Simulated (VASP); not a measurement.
# Eu (Fm-3m) in VASP: further runs

Runs on Eu. Level: PBE. Tasks: single point.

All numbers are computed with VASP 6.6.1; they aren't measurements. Logs are shortened: lines on timing, memory, paths and dates and some standing lists are left out, and cuts for length are marked.

## Step 1: The cell of the first run

It takes space group Fm-3m (No. 225, cubic). Conventional cell: a = 5.530 Å, b = 5.530 Å, c = 5.530 Å, α = 90.00°, β = 90.00°, γ = 90.00°. Eu (site symmetry m-3m) has 12 Eu at 3.91 Å within 5.1 Å.

This isn't the form of Eu at room conditions, which is bcc.

## Step 2: Single point, PBE, collinear spin, ferromagnetic start (42.28 Å³/atom)

The input, INCAR:

```
ALGO = Normal
EDIFF = 1E-6
ENCUT = 600
GGA = PE
GGA_COMPAT = F
ISIF = 2
ISMEAR = 0
ISPIN = 2
LASPH = T
LCHARG = F
LMAXMIX = 6
LORBIT = 11
LREAL = F
LWAVE = F
MAGMOM = 7.87
NBANDS = 18
NELM = 200
PREC = Accurate
SIGMA = 0.05
```

The input, KPOINTS:

```
k-points
0
Gamma
  6 6 6
```

The input, POSCAR:

```
Eu
1.0
    0.0000000000      2.7651052528      2.7651052528
    2.7651052528      0.0000000000      2.7651052528
    2.7651052528      2.7651052528      0.0000000000
Eu
1
Direct
    0.0000000000      0.0000000000      0.0000000000
```

Potentials or basis: VASP PAW PBE potentials, release 64 (Eu).

Run with:

```bash
$ cat potpaw_PBE.64/Eu/POTCAR > POTCAR
$ mpirun -np 1 vasp_std > vasp.out
```

OUTCAR:

```text
EDIFF = 1E-6
   ENCUT = 600
   GGA = PE
   ISIF = 2
   ISMEAR = 0
   ISPIN = 2
   LASPH = T
   LORBIT = 11
   LREAL = F
   NELM = 200
   PREC = Accurate

 ion  position               nearest neighbor table
   1  0.000  0.000  0.000-

  LATTYP: Found a face centered cubic cell.
 ALAT       =     5.5302105056

  Lattice vectors:

 A1 = (   0.0000000000,   2.7651052528,   2.7651052528)
 A2 = (   2.7651052528,   0.0000000000,   2.7651052528)
 A3 = (   2.7651052528,   2.7651052528,   0.0000000000)

Analysis of symmetry for initial positions (statically):
=====================================================================
 Subroutine PRICEL returns:
 Original cell was already a primitive cell.

 Routine SETGRP: Setting up the symmetry group for a
 face centered cubic supercell.

 Subroutine GETGRP returns: Found 48 space group operations
 (whereof 48 operations were pure point group operations)
 out of a pool of 48 trial point group operations.

The static configuration has the point symmetry O_h .

Analysis of symmetry for dynamics (positions and initial velocities):
=====================================================================
 Subroutine PRICEL returns:
 Original cell was already a primitive cell.

 Routine SETGRP: Setting up the symmetry group for a
 face centered cubic supercell.

 Subroutine GETGRP returns: Found 48 space group operations
 (whereof 48 operations were pure point group operations)
 out of a pool of 48 trial point group operations.

The dynamic configuration has the point symmetry O_h .

Analysis of structural, dynamic, and magnetic symmetry:
=====================================================================
 Subroutine PRICEL returns:
 Original cell was already a primitive cell.

 Routine SETGRP: Setting up the symmetry group for a
 face centered cubic supercell.

 Subroutine GETGRP returns: Found 48 space group operations
 (whereof 48 operations were pure point group operations)
 out of a pool of 48 trial point group operations.

The overall configuration has the point symmetry O_h .

 Subroutine INISYM returns: Found 48 space group operations
 (whereof 48 operations are pure point group operations),
 and found     1 'primitive' translations

----------------------------------------------------------------------------------------

                                     Primitive cell

  volume of cell :      42.2829

  direct lattice vectors                    reciprocal lattice vectors
     0.000000000  2.765105253  2.765105253    -0.180824943  0.180824943  0.180824943
[... 92 lines left out ...]
   IALGO  =     38    algorithm
   IMIX   =      4    mixing-type and parameters
     AMIX     =   0.40;   BMIX     =  1.00
     AMIX_MAG =   1.60;   BMIX_MAG =  1.00
  volume/ion in A,a.u.               =      42.28       285.34
  Fermi-wavevector in a.u.,A,eV,Ry     =   1.208285  2.283328 19.863870  1.459953
  Thomas-Fermi vector in A             =   2.343898
   LORBIT       =     11    0 simple, 1 ext, 2 COOP (PROOUT), +10 PAW based schemes
   GGA     = PE    functional components
   LHFCALC =     F    Hartree Fock is set to
   AEXX    =    0.0000 exact exchange contribution
   IVDW    =     0    specifies the selected vdW correction
   LEPSILON=     F    determine dielectric tensor
   LRPA    =     F    only Hartree local field effects (RPA)
 spin polarized calculation
 Gauss-broadening in eV      SIGMA  =   0.05
  energy-cutoff  :      600.00
  volume of cell :       42.28
 maximum number of plane-waves:      1420
   NGX = 15   NGY = 15   NGZ = 15

 number of electron      16.9999999 magnetization       7.4392115

 Free energy of the ion-electron system (eV)
  ---------------------------------------------------
  ext. energy  EPLUGINS =         0.00000000
  ---------------------------------------------------
  free energy    TOTEN  =       -11.46662502 eV

  energy without entropy =      -11.46360288  energy(sigma->0) =      -11.46511395

 E-fermi :   1.9411     XC(G=0):  -8.7988

 val. band max:        1.9219379423   @ k =  -0.3333   0.3333   0.1667
 cond. band min:       1.9494846728   @ k =  -0.3333   0.5000   0.1667
 fundamental gap:      0.0275467304
 Fermi energy:         1.9411071784

 spin component 1

 k-point     1 :       0.0000    0.0000    0.0000
  band No.  band energies     occupation
      1     -39.5866      1.00000
      2     -18.1434      1.00000
      3     -18.1434      1.00000
      4     -18.1434      1.00000
      5      -2.3523      1.00000
      6       1.4466      1.00000
[... 312 lines left out ...]
      4     -18.3045      1.00000
      5       1.1065      1.00000
      6       1.5001      1.00000
[... 10 lines left out ...]
     17       8.3416      0.00000
     18       8.5225      0.00000
 Fermi energy:         1.9411071784

 spin component 2

 k-point     1 :       0.0000    0.0000    0.0000
  band No.  band energies     occupation
      1     -36.4384      1.00000
      2     -15.7843      1.00000
      3     -15.7843      1.00000
      4     -15.7843      1.00000
      5      -1.4425      1.00000
      6       4.9406      0.00000
[... 313 lines left out ...]
      5       1.9989      0.05097
      6       2.8993      0.00000
[... 10 lines left out ...]
     17       9.7290      0.00000
     18       9.8626      0.00000

------------------------ aborting loop because EDIFF is reached ----------------------------------------

  FORCE on cell =-STRESS in cart. coord.  units (eV):
  Direction    XX          YY          ZZ          XY          YZ          ZX
  --------------------------------------------------------------------------------------
  -------------------------------------------------------------------------------------
  Total       -0.0639152     -0.0639152     -0.0639152     -0.0000000     -0.0000000      0.0000000
  in kB       -2.4218633     -2.4218633     -2.4218633     -0.0000000     -0.0000000      0.0000000
  external PRESSURE =      -2.4218633 kB  Pullay stress =       0.0000000 kB

 VOLUME and BASIS-vectors are now :
 -----------------------------------------------------------------------------
  energy-cutoff  :      600.00
  volume of cell :       42.28
      direct lattice vectors                 reciprocal lattice vectors
     0.000000000  2.765105253  2.765105253    -0.180824943  0.180824943  0.180824943
     2.765105253  0.000000000  2.765105253     0.180824943 -0.180824943  0.180824943
     2.765105253  2.765105253  0.000000000     0.180824943  0.180824943 -0.180824943

 POSITION                                       TOTAL-FORCE (eV/Angst)
 -----------------------------------------------------------------------------------
      0.00000      0.00000      0.00000         0.000000      0.000000     -0.000000
 -----------------------------------------------------------------------------------
    total drift:                                0.000000      0.000000      0.000000

  FREE ENERGIE OF THE ION-ELECTRON SYSTEM (eV)
  ---------------------------------------------------
  free  energy   TOTEN  =       -11.4666250235 eV

  energy  without entropy=      -11.4636028845  energy(sigma->0) =      -11.46511395

 total charge

# of ion       s       p       d       f       tot
--------------------------------------------------
    1        2.086   5.707   0.306   6.629  14.728

 magnetization (x)

# of ion       s       p       d       f       tot
--------------------------------------------------
    1       -0.002  -0.089   0.176   6.627   6.712
```

OSZICAR:

```text
N       E                     dE             d eps       ncg     rms          rms(c)
DAV:   1     0.113712448115E+03    0.11371E+03   -0.71665E+03  1408   0.455E+03
DAV:   2     0.994101809381E+01   -0.10377E+03   -0.89627E+02  1550   0.281E+02
DAV:   3    -0.722996633192E+01   -0.17171E+02   -0.16719E+02  1718   0.112E+02
DAV:   4    -0.904673642646E+01   -0.18168E+01   -0.18072E+01  2256   0.268E+01
DAV:   5    -0.914736029903E+01   -0.10062E+00   -0.10045E+00  1986   0.745E+00    0.279E+01
DAV:   6    -0.121028948201E+02   -0.29555E+01   -0.31238E+00  1580   0.172E+01    0.210E+01
DAV:   7    -0.114730100513E+02    0.62988E+00   -0.83091E-01  1880   0.147E+01    0.903E+00
DAV:   8    -0.115071319797E+02   -0.34122E-01   -0.60933E-01  1656   0.178E+01    0.617E+00
DAV:   9    -0.114721592984E+02    0.34973E-01   -0.16995E-01  1668   0.883E+00    0.184E+00
DAV:  10    -0.114657000283E+02    0.64593E-02   -0.35854E-02  1920   0.325E+00    0.144E+00
DAV:  11    -0.114665712474E+02   -0.87122E-03   -0.33645E-03  1926   0.284E-01    0.885E-01
DAV:  12    -0.114665649118E+02    0.63356E-05   -0.88726E-04  1920   0.602E-01    0.360E-01
DAV:  13    -0.114666255288E+02   -0.60617E-04   -0.53057E-04  1790   0.371E-01    0.116E-01
DAV:  14    -0.114666250543E+02    0.47453E-06   -0.69985E-05  2100   0.858E-02    0.862E-02
DAV:  15    -0.114666254431E+02   -0.38884E-06   -0.12456E-05  1826   0.630E-02    0.304E-02
DAV:  16    -0.114666250235E+02    0.41961E-06   -0.19750E-06  1092   0.224E-02
   1 F= -.11466625E+02 E0= -.11465114E+02  d E =-.302214E-02  mag=     7.4389
```

Wall time 93 s (1 thread of Intel Xeon 8259CL, shared host); peak memory 0.22 GiB.

Results:

| Property | Result |
| --- | --- |
| Free energy | -11.4666 eV |
| Pressure | -0.2 GPa |
| Net moment | 7.44 μB per cell |
| Site moments | Eu +6.71 μB |
| Valence electrons inside the program's atomic spheres | Eu 14.73 |

Caveat: spin-orbit coupling is left out, which moves the levels of the heavy elements; semilocal functionals describe open f shells poorly, which spoils levels, moments and volumes. The state reached can hang on the start; a lower one may exist.

## Step 3: Single point, PBE, collinear spin, ferromagnetic start (43.59 Å³/atom)

This run uses another cell than the first one, of 43.59 Å³/atom.

The input, INCAR:

```
  PREC = Accurate
  ENCUT = 600
  EDIFF = 1E-6
  ISMEAR = 0
  SIGMA = 0.05
  LREAL = F
  LASPH = T
  NELM = 200
  ALGO = Normal
  ISIF = 2
  LWAVE = F
  LCHARG = F
  ISPIN = 2
  MAGMOM = 7.89
  LORBIT = 11
  LMAXMIX = 6
  GGA = PE
  NBANDS = 18
  GGA_COMPAT = F
```

The input, KPOINTS:

```
regular mesh
0
Gamma
  6 6 6
```

The input, POSCAR:

```
Eu
1.0
    0.0000000000      2.7932425983      2.7932425983
    2.7932425983      0.0000000000      2.7932425983
    2.7932425983      2.7932425983      0.0000000000
Eu
1
Direct
    0.0000000000      0.0000000000      0.0000000000
```

Potentials or basis: VASP PAW PBE potentials, release 64 (Eu).

Run with:

```bash
$ cat potpaw_PBE.64/Eu/POTCAR > POTCAR
$ mpirun -np 1 vasp_std > vasp.out
```

OUTCAR:

```text
PREC = Accurate
   ENCUT = 600
   EDIFF = 1E-6
   ISMEAR = 0
   LREAL = F
   LASPH = T
   NELM = 200
   ISIF = 2
   ISPIN = 2
   LORBIT = 11
   GGA = PE

 ion  position               nearest neighbor table
   1  0.000  0.000  0.000-

  LATTYP: Found a face centered cubic cell.
 ALAT       =     5.5864851966

  Lattice vectors:

 A1 = (   0.0000000000,   2.7932425983,   2.7932425983)
 A2 = (   2.7932425983,   0.0000000000,   2.7932425983)
 A3 = (   2.7932425983,   2.7932425983,   0.0000000000)

Analysis of symmetry for initial positions (statically):
=====================================================================
 Subroutine PRICEL returns:
 Original cell was already a primitive cell.

 Routine SETGRP: Setting up the symmetry group for a
 face centered cubic supercell.

 Subroutine GETGRP returns: Found 48 space group operations
 (whereof 48 operations were pure point group operations)
 out of a pool of 48 trial point group operations.

The static configuration has the point symmetry O_h .

Analysis of symmetry for dynamics (positions and initial velocities):
[... 508 lines left out ...]
 spin component 2

 k-point     1 :       0.0000    0.0000    0.0000
  band No.  band energies     occupation
      1     -36.5662      1.00000
      2     -15.9395      1.00000
      3     -15.9395      1.00000
      4     -15.9395      1.00000
      5      -1.5259      1.00000
      6       4.7962      0.00000
[... 313 lines left out ...]
      5       1.9200      0.00552
      6       2.7898      0.00000
[... 10 lines left out ...]
     17       9.4139      0.00000
     18       9.4944      0.00000

------------------------ aborting loop because EDIFF is reached ----------------------------------------

  FORCE on cell =-STRESS in cart. coord.  units (eV):
  Direction    XX          YY          ZZ          XY          YZ          ZX
  --------------------------------------------------------------------------------------
  -------------------------------------------------------------------------------------
  Total       -0.1863771     -0.1863771     -0.1863771     -0.0000000     -0.0000000      0.0000000
  in kB       -6.8508910     -6.8508910     -6.8508910     -0.0000000     -0.0000000      0.0000000
  external PRESSURE =      -6.8508910 kB  Pullay stress =       0.0000000 kB

 VOLUME and BASIS-vectors are now :
 -----------------------------------------------------------------------------
  energy-cutoff  :      600.00
  volume of cell :       43.59
      direct lattice vectors                 reciprocal lattice vectors
     0.000000000  2.793242598  2.793242598    -0.179003428  0.179003428  0.179003428
     2.793242598  0.000000000  2.793242598     0.179003428 -0.179003428  0.179003428
     2.793242598  2.793242598  0.000000000     0.179003428  0.179003428 -0.179003428

 POSITION                                       TOTAL-FORCE (eV/Angst)
 -----------------------------------------------------------------------------------
      0.00000      0.00000      0.00000         0.000000     -0.000000      0.000000
 -----------------------------------------------------------------------------------
    total drift:                                0.000000      0.000000      0.000000

  FREE ENERGIE OF THE ION-ELECTRON SYSTEM (eV)
  ---------------------------------------------------
  free  energy   TOTEN  =       -11.4630823775 eV

  energy  without entropy=      -11.4606347582  energy(sigma->0) =      -11.46185857

 total charge

# of ion       s       p       d       f       tot
--------------------------------------------------
    1        2.084   5.710   0.292   6.638  14.724

 magnetization (x)

# of ion       s       p       d       f       tot
--------------------------------------------------
    1       -0.002  -0.090   0.169   6.637   6.714
```

Run time: 95 s. Hardware: 1 thread of Intel Xeon 8259CL, shared host; peak memory 0.22 GiB.

Results:

| Quantity | Value |
| --- | --- |
| Free energy | -11.4631 eV |
| Pressure | -0.7 GPa |
| Net moment | 7.45 μB per cell |
| Site moments | Eu +6.71 μB |
| Valence electrons inside the program's atomic spheres | Eu 14.72 |

Caveat: spin-orbit coupling is left out, which moves the levels of the heavy elements; semilocal functionals describe open f shells poorly, which spoils levels, moments and volumes. The state reached can hang on the start; a lower one may exist.

## Step 4: Single point, PBE, collinear spin, ferromagnetic start

This run uses another cell than the first one, of 48.99 Å³/atom.

The input, INCAR:

```
SYSTEM = Eu
ALGO = Normal
EDIFF = 1E-6
ENCUT = 600
GGA = PE
GGA_COMPAT = .FALSE.
ISIF = 2
ISMEAR = 0
ISPIN = 2
LASPH = .TRUE.
LCHARG = .FALSE.
LMAXMIX = 6
LORBIT = 11
LREAL = .FALSE.
LWAVE = .FALSE.
MAGMOM = 7
NBANDS = 18
NELM = 200
PREC = Accurate
SIGMA = 0.05
```

The input, KPOINTS:

```
k-points
0
G
  6 6 6
  0 0 0
```

The input, POSCAR:

```
Eu
1.0
    0.0000000000      2.9041182077      2.9041182077
    2.9041182077      0.0000000000      2.9041182077
    2.9041182077      2.9041182077      0.0000000000
Eu
1
Direct
    0.0000000000      0.0000000000      0.0000000000
```

Run with:

```bash
$ cat potpaw_PBE.64/Eu/POTCAR > POTCAR
$ mpirun -np 1 vasp_std > vasp.out
```

It took 3.4 min on 1 thread of Intel Xeon 8259CL, shared host; peak memory 0.26 GiB.

The run converged. Its results:

- Free energy: -11.4183 eV
- Pressure: -1.9 GPa
- Net moment: 7.44 μB per cell
- Site moments: Eu +6.72 μB
- Valence electrons inside the program's atomic spheres: Eu 14.71

Levels at points of the mesh, in eV from the Fermi level:
Spin up:
| k point | band 8 | band 9 | band 10 | band 11 | band 12 | band 13 | band 14 | band 15 | band 16 | band 17 |
| --- | --- | --- | --- | --- | --- | --- | --- | --- | --- | --- |
| (0.00, 0.00, 0.00) | -0.37 | -0.37 | -0.29 | -0.29 | -0.29 | 1.78 | 1.78 | 1.78 | 3.39 | 3.39 |
| (0.50, 0.00, 0.00) | -0.40 | -0.36 | -0.28 | -0.28 | -0.28 | 0.38 | 1.65 | 1.65 | 4.55 | 4.55 |
| (0.50, 0.50, 0.00) | -0.39 | -0.37 | -0.32 | -0.30 | -0.30 | -0.28 | 1.46 | 4.57 | 4.88 | 4.88 |
Spin down:
```
           k point  band 1  band 2  band 3  band 4  band 5  band 6  band 7  band 8  band 9  band 10
(0.00, 0.00, 0.00)  -38.49  -17.95  -17.95  -17.95   -3.26    2.82    2.82    2.82    3.98     4.31
(0.50, 0.00, 0.00)  -38.47  -18.29  -18.00  -18.00   -0.71    1.14    2.63    2.63    4.03     4.33
(0.50, 0.50, 0.00)  -38.46  -18.27  -18.07  -18.07   -0.38    0.62    2.27    4.22    4.22     4.40
```

Caveat: spin-orbit coupling is left out, which moves the levels of the heavy elements; semilocal functionals describe open f shells poorly, which spoils levels, moments and volumes. The state reached can hang on the start; a lower one may exist.

## Step 5: Single point, PBE, collinear spin, ferromagnetic start (48.43 Å³/atom)

This run uses another cell than the first one, of 48.43 Å³/atom.

The input, INCAR:

```
  PREC = Accurate
  ENCUT = 600
  EDIFF = 1E-6
  ISMEAR = 0
  SIGMA = 0.05
  LREAL = F
  LASPH = T
  NELM = 200
  ALGO = Normal
  ISIF = 2
  LWAVE = F
  LCHARG = F
  ISPIN = 2
  MAGMOM = 7.89
  LORBIT = 11
  LMAXMIX = 6
  GGA = PE
  NBANDS = 18
  GGA_COMPAT = F
```

The input, KPOINTS:

```
Automatic mesh
0
Gamma
  6 6 6
```

The input, POSCAR:

```
Eu
1.0
    0.0000000000      2.8930847328      2.8930847328
    2.8930847328      0.0000000000      2.8930847328
    2.8930847328      2.8930847328      0.0000000000
Eu
1
Direct
    0.0000000000      0.0000000000      0.0000000000
```

Run with:

```bash
$ cat potpaw_PBE.64/Eu/POTCAR > POTCAR
$ mpirun -np 1 vasp_std > vasp.out
```

Wall time 2.6 min (1 thread of Intel Xeon 8259CL, shared host); peak memory 0.25 GiB.

It converged, with:

* Free energy: -11.4247 eV
* Pressure: -1.8 GPa
* Net moment: 7.44 μB per cell
* Site moments: Eu +6.72 μB
* Valence electrons inside the program's atomic spheres: Eu 14.71

Levels at points of the mesh, in eV from the Fermi level:
Spin up:
| k point | band 8 | band 9 | band 10 | band 11 | band 12 | band 13 | band 14 | band 15 | band 16 | band 17 |
| --- | --- | --- | --- | --- | --- | --- | --- | --- | --- | --- |
| (0.00, 0.00, 0.00) | -0.37 | -0.37 | -0.28 | -0.28 | -0.28 | 1.79 | 1.79 | 1.79 | 3.42 | 3.42 |
| (0.50, 0.00, 0.00) | -0.40 | -0.36 | -0.28 | -0.28 | -0.28 | 0.41 | 1.66 | 1.66 | 4.59 | 4.59 |
| (0.50, 0.50, 0.00) | -0.39 | -0.37 | -0.33 | -0.30 | -0.30 | -0.28 | 1.50 | 4.61 | 4.93 | 4.93 |
Spin down:
```csv
k point,band 3,band 4,band 5,band 6,band 7,band 8
"(0.00, 0.00, 0.00)",-17.93,-17.93,-3.27,2.84,2.84,2.84
"(0.50, 0.00, 0.00)",-17.98,-17.98,-0.71,1.17,2.64,2.64
"(0.50, 0.50, 0.00)",-18.06,-18.06,-0.39,0.61,2.31,4.22
```

Caveat: spin-orbit coupling is left out, which moves the levels of the heavy elements; semilocal functionals describe open f shells poorly, which spoils levels, moments and volumes.

(Continued in part 2 of 2.)
